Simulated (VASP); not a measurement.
# AlN (P6_3mc) in VASP: a series of runs, part 2 of 2

VASP 6.6.1. The steps go on from the part before.

## 4. Single point, PBEsol

Input file INCAR:

```
SYSTEM = AlN
PREC = Accurate ; ENCUT = 600
EDIFF = 1E-6 ; ISMEAR = 0
SIGMA = 0.01 ; LREAL = .False.
LASPH = .True. ; NELM = 120
ALGO = Normal ; ISIF = 2
LWAVE = .False. ; LCHARG = .True.
GGA = PS ; LELF = .True.
LVHAR = .True. ; NBANDS = 16
GGA_COMPAT = .False.
```

Input file KPOINTS:

```
regular mesh
0
Gamma
  6 6 2
  0 0 0
```

Input file POSCAR:

```
AlN
1.0
    3.1066945025      0.0000000000      0.0000000000
   -1.5533472512      2.6904763609      0.0000000000
    0.0000000000      0.0000000000      4.9785885509
Al N
2 2
Direct
    0.3333333333      0.6666666667     -0.0007956041
    0.6666666667      0.3333333333      0.4992043959
    0.3333333333      0.6666666667      0.3807956041
    0.6666666667      0.3333333333      0.8807956041
```

Potentials or basis: VASP PAW PBE potentials, release 64 (Al, N).

Started as:

```sh
cat potpaw_PBE.64/Al/POTCAR potpaw_PBE.64/N/POTCAR > POTCAR
mpirun -np 1 vasp_std > vasp.out
```

OUTCAR:

```text
SYSTEM = AlN
   PREC = Accurate
   ENCUT = 600
   EDIFF = 1E-6
   ISMEAR = 0
   LREAL = .False.
   LASPH = .True.
   NELM = 120
   ISIF = 2
   GGA = PS

 ion  position               nearest neighbor table
   1  0.333  0.667  0.999-   4 1.89   4 1.89   4 1.89   3 1.90   2 3.07   2 3.07   2 3.07   2 3.07
                             2 3.07   2 3.07
   2  0.667  0.333  0.499-   3 1.89   3 1.89   3 1.89   4 1.90   1 3.07   1 3.07   1 3.07   1 3.07
                             1 3.07   1 3.07
   3  0.333  0.667  0.381-   2 1.89   2 1.89   2 1.89   1 1.90
   4  0.667  0.333  0.881-   1 1.89   1 1.89   1 1.89   2 1.90

[... 458 lines left out ...]
  -------------------------------------------------------------------------------------
  Total        0.2647322      0.2647322      0.1921365      0.0000000      0.0000000      0.0000000
  in kB       10.1925643     10.1925643      7.3975247      0.0000000      0.0000000      0.0000000
  external PRESSURE =       9.2608845 kB  Pullay stress =       0.0000000 kB

 VOLUME and BASIS-vectors are now :
 -----------------------------------------------------------------------------
  energy-cutoff  :      600.00
  volume of cell :       41.61
      direct lattice vectors                 reciprocal lattice vectors
     3.106694502  0.000000000  0.000000000     0.321885528  0.185840696  0.000000000
    -1.553347251  2.690476361  0.000000000     0.000000000  0.371681392  0.000000000
     0.000000000  0.000000000  4.978588551     0.000000000  0.000000000  0.200860141

 POSITION                                       TOTAL-FORCE (eV/Angst)
 -----------------------------------------------------------------------------------
     -0.00000      1.79365      4.97463         0.000000      0.000000     -0.014243
      1.55335      0.89683      2.48533        -0.000000      0.000000     -0.014243
     -0.00000      1.79365      1.89582         0.000000      0.000000      0.014243
      1.55335      0.89683      4.38512        -0.000000     -0.000000      0.014243
 -----------------------------------------------------------------------------------
    total drift:                               -0.000000      0.000000     -0.000731

  FREE ENERGIE OF THE ION-ELECTRON SYSTEM (eV)
  ---------------------------------------------------
  free  energy   TOTEN  =       -31.3132932725 eV

  energy  without entropy=      -31.3132932725  energy(sigma->0) =      -31.31329327
```

stdout:

```text
POSCAR found type information on POSCAR AlN
 POSCAR found :  2 types and       4 ions
 scaLAPACK will be used
 -----------------------------------------------------------------------------
|                                                                             |
|                                                                             |
|     You enforced a specific xc type in the INCAR file but a different       |
|     I HOPE YOU KNOW WHAT YOU ARE DOING!                                     |
|                                                                             |
 -----------------------------------------------------------------------------

 LDA part: xc-table for (Slater+PW92), standard interpolation
 POSCAR, INCAR and KPOINTS ok, starting setup
 FFT: planning ... GRIDC
 FFT: planning ... GRID_SOFT
 FFT: planning ... GRID
 WAVECAR not read
 entering main loop
```

Wall time 12 s (1 thread of Intel Xeon Platinum 8259CL at 2.50GHz (Skylake/Cascade Lake), shared host); peak memory 0.17 GiB.

Results:

```
Free energy            : -31.3133 eV
Pressure               : 0.9 GPa
Largest force          : 0.014 eV/Å
Band gap on the k mesh : 4.17 eV
```

Forces in eV/Å, atoms in the order of the input:
```
Al   0.000  0.000 -0.014
Al   0.000  0.000 -0.014
N    0.000  0.000  0.014
N    0.000  0.000  0.014
```

Levels at points of the mesh, in eV from the valence-band top:
```tsv
k point	band 4	band 5	band 6	band 7	band 8	band 9	band 10	band 11	band 12	band 13
(0.00, 0.00, 0.00)	-0.86	-0.86	-0.21	-0.21	0.00	4.17	6.62	10.54	11.08	11.08
(0.50, 0.00, 0.00)	-4.21	-3.38	-2.10	-1.81	-0.69	5.68	5.70	8.13	10.20	10.82
(0.00, 0.00, 0.50)	-3.37	-0.55	-0.55	-0.55	-0.55	6.43	6.43	10.25	10.25	11.40
(0.50, 0.00, 0.50)	-5.66	-1.48	-1.48	-1.38	-1.38	5.19	5.19	9.16	9.16	11.78
```

Caveat: the k points lie up to 0.63 Å⁻¹ apart; the PAW data sets were made with another functional, which shifts forces and pressure a little. As with any semilocal functional, this PBEsol gap is likely too small.

## 5. Single point, PBE

Input file INCAR:

```
  ALGO = Normal
  EDIFF = 1E-6
  ENCUT = 600
  GGA = PE
  GGA_COMPAT = F
  ISIF = 2
  ISMEAR = 0
  LASPH = T
  LCHARG = F
  LREAL = F
  LWAVE = F
  NBANDS = 16
  NELM = 120
  PREC = Accurate
  SIGMA = 0.01
```

Input file KPOINTS:

```
k-points
0
Gamma
  6 6 4
```

POSCAR is that of step 4.

Started as:

```sh
cat potpaw_PBE.64/Al/POTCAR potpaw_PBE.64/N/POTCAR > POTCAR
mpirun -np 1 vasp_std > vasp.out
```

It took 16 s on 1 thread of Intel Xeon Platinum 8259CL at 2.50GHz (Skylake/Cascade Lake), shared host; peak memory 0.17 GiB.

The run converged. Its results:

| Quantity | Value |
| --- | --- |
| Free energy | -29.7696 eV |
| Pressure | 4.3 GPa |
| Largest force | 0.010 eV/Å |
| Band gap on the k mesh | 4.24 eV |

Forces on the atoms (eV/Å):
```
Al   0.000  0.000 -0.010
Al   0.000  0.000 -0.010
N    0.000  0.000  0.010
N    0.000  0.000  0.010
```

Stress tensor (GPa, compression positive):
```
4.33 0.00 0.00
0.00 4.33 0.00
0.00 0.00 4.15
```

Levels at points of the mesh, in eV from the valence-band top:
| k point | band 5 | band 6 | band 7 | band 8 | band 9 | band 10 | band 11 | band 12 |
| --- | --- | --- | --- | --- | --- | --- | --- | --- |
| (0.00, 0.00, 0.00) | -0.86 | -0.21 | -0.21 | 0.00 | 4.24 | 6.70 | 10.64 | 11.19 |
| (0.50, 0.00, 0.00) | -3.35 | -2.09 | -1.78 | -0.69 | 5.81 | 5.83 | 8.22 | 10.31 |
| (0.00, 0.00, 0.50) | -0.54 | -0.54 | -0.54 | -0.54 | 6.51 | 6.51 | 10.35 | 10.35 |
| (0.50, 0.00, 0.50) | -1.47 | -1.47 | -1.37 | -1.37 | 5.32 | 5.32 | 9.28 | 9.28 |

Caveat: the cell stands under pressure.

## 6. Single point, r2SCAN

POSCAR is that of step 5.

Input file INCAR.step1:

```
SYSTEM = AlN
ALGO     = Normal         ! electronic algorithm
EDIFF    = 1E-5           ! SCF threshold, eV
ENCUT    = 660            ! plane-wave cutoff, eV
GGA      = PE             ! functional
GGA_COMPAT= .FALSE.      
ISMEAR   = 0              ! smearing method
LASPH    = .TRUE.         ! aspherical terms in the spheres
LCHARG   = .FALSE.        ! write CHGCAR
LREAL    = .FALSE.        ! projectors in reciprocal space
LWAVE    = .TRUE.         ! write WAVECAR
NBANDS   = 16             ! bands
NELM     = 120            ! most SCF steps
PREC     = Accurate       ! precision mode
SIGMA    = 0.01           ! smearing width, eV
```

Input file INCAR.step2:

```
SYSTEM = AlN
ALGO     = Normal         ! electronic algorithm
EDIFF    = 1E-6           ! SCF threshold, eV
ENCUT    = 660            ! plane-wave cutoff, eV
GGA_COMPAT= .FALSE.      
ISIF     = 2              ! what is computed and relaxed
ISMEAR   = 0              ! smearing method
ISTART   = 1            
LASPH    = .TRUE.         ! aspherical terms in the spheres
LCHARG   = .FALSE.        ! write CHGCAR
LMIXTAU  = .TRUE.       
LREAL    = .FALSE.        ! projectors in reciprocal space
LWAVE    = .FALSE.        ! write WAVECAR
METAGGA  = R2SCAN         ! meta-GGA
NBANDS   = 16             ! bands
NELM     = 120            ! most SCF steps
PREC     = Accurate       ! precision mode
SIGMA    = 0.01           ! smearing width, eV
```

Input file KPOINTS:

```
k-points
0
G
  6 6 2
  0 0 0
```

Potentials or basis: VASP PAW PBE potentials, release 64 (Al, N).

Started as:

```sh
cat potpaw_PBE.64/Al/POTCAR potpaw_PBE.64/N/POTCAR > POTCAR
cp INCAR.step1 INCAR
mpirun -np 1 vasp_std > vasp.out
cp INCAR.step2 INCAR
mpirun -np 1 vasp_std > vasp.out
```

Wall time 56 s (1 thread of Intel Xeon Platinum 8259CL at 2.50GHz (Skylake/Cascade Lake), shared host); peak memory 0.18 GiB.

The run converged. Its results:

```yaml
Free_energy: -38.4533 eV
Pressure: -0.4 GPa
Band_gap_on_the_k_mesh: 4.92 eV
```

Levels at points of the mesh, in eV from the valence-band top:
| k point | band 4 | band 5 | band 6 | band 7 | band 8 | band 9 | band 10 | band 11 | band 12 | band 13 |
| --- | --- | --- | --- | --- | --- | --- | --- | --- | --- | --- |
| (0.00, 0.00, 0.00) | -0.88 | -0.88 | -0.22 | -0.22 | 0.00 | 4.92 | 7.54 | 11.61 | 12.04 | 12.04 |
| (0.50, 0.00, 0.00) | -4.22 | -3.39 | -2.14 | -1.77 | -0.71 | 6.45 | 6.56 | 9.05 | 11.26 | 11.72 |
| (0.00, 0.00, 0.50) | -3.37 | -0.56 | -0.56 | -0.56 | -0.56 | 7.26 | 7.26 | 11.31 | 11.31 | 12.36 |
| (0.50, 0.00, 0.50) | -5.67 | -1.50 | -1.50 | -1.39 | -1.39 | 6.00 | 6.00 | 10.15 | 10.15 | 12.94 |

Caveat: the k points lie up to 0.63 Å⁻¹ apart; the PAW data sets were made with another functional, which shifts forces and pressure a little. r2SCAN opens gaps a little over a GGA but as a rule still falls short of measured ones.

## 7. Overview

```tsv
level	k mesh	cutoff (eV)	gap on the mesh (eV)	pressure (GPa)	largest force (eV/Å)
PBE	6 × 6 × 2	600	4.24	4.2	0.01
PBEsol	6 × 6 × 2	600	4.17	0.9	0.01
PBE	6 × 6 × 4	600	4.24	4.3	0.01
r2SCAN	6 × 6 × 2	660	4.92	-0.4	-
```

Alike in all rows: task single point; potentials or basis VASP PAW PBE potentials, release 64 (Al, N); no spin polarisation; cell as given; smearing gaussian 0.01 eV.

Caveats: some runs use coarse meshes; the PAW data sets were made with another functional, which shifts forces and pressure a little (at least some runs); the cell stands under pressure (at least some runs).

Total energies depend on the potentials used, so only differences within one code and one set of settings carry meaning.
